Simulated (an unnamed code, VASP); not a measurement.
## Two plane-wave programs on Pd

```
Pd
1.0
     5.12196    0.00000    0.00000
     0.00000    5.12196    0.00000
     0.00000    0.00000    5.12196
Pd
8
Direct
  0.00000 0.00000 0.00000
  0.50000 0.50000 0.50000
  0.25000 0.00000 0.50000
  0.75000 0.00000 0.50000
  0.50000 0.25000 0.00000
  0.50000 0.75000 0.00000
  0.00000 0.50000 0.25000
  0.00000 0.50000 0.75000
```

Alike in both runs: functional BLYP; k mesh 5 × 5 × 5; occupations fermi-dirac, width 0.05 eV; collinear spin.

The unnamed code relaxed the structure, and its values are those at the end. VASP's run is a single point on that final structure, the one shown.

```csv
,VASP,unnamed code
version,VASP 6.6.1,unnamed code
potentials or method,"VASP PAW PBE potentials, release 64 (Pd)","plane waves (420 eV) with PAW, scalar-relativistic"
plane-wave cutoff (eV),500,420
valence electrons in the cell,80,144
```

```csv
,VASP,unnamed code,unnamed code less VASP
pressure (GPa),0.3,0.0,-0.26
net moment per atom (μB),0.00,0.00,-0.001
```

VASP's potentials were made for PBE, not for BLYP. With one functional, cell and mesh, what is left measures potentials, basis and numerics. VASP's potentials hold 80 valence electrons a cell and the unnamed code's 144, so a difference there can come from the potentials and not from the codes. The unnamed code's warnings: seeded moment not kept.

Run times:

|  | unnamed code | VASP |
| --- | --- | --- |
| wall time | 29 s | not given |
| run on | 4 threads | 1 core |
| processor | Arm Neoverse V1 | virtual AMD Turin |
| launch command | `dft run input.yaml --threads 4 --pin off --max-ram 8192MiB --backend cpu --events-out ev --progress --plain --runs-dir out` | `mpirun -np 1 vasp_std > vasp.out` |

Each time is that of a single run on a host shared with other jobs, which can slow it. The unnamed code's time covers its whole relaxation, of 7 steps. The unnamed code was a development build.
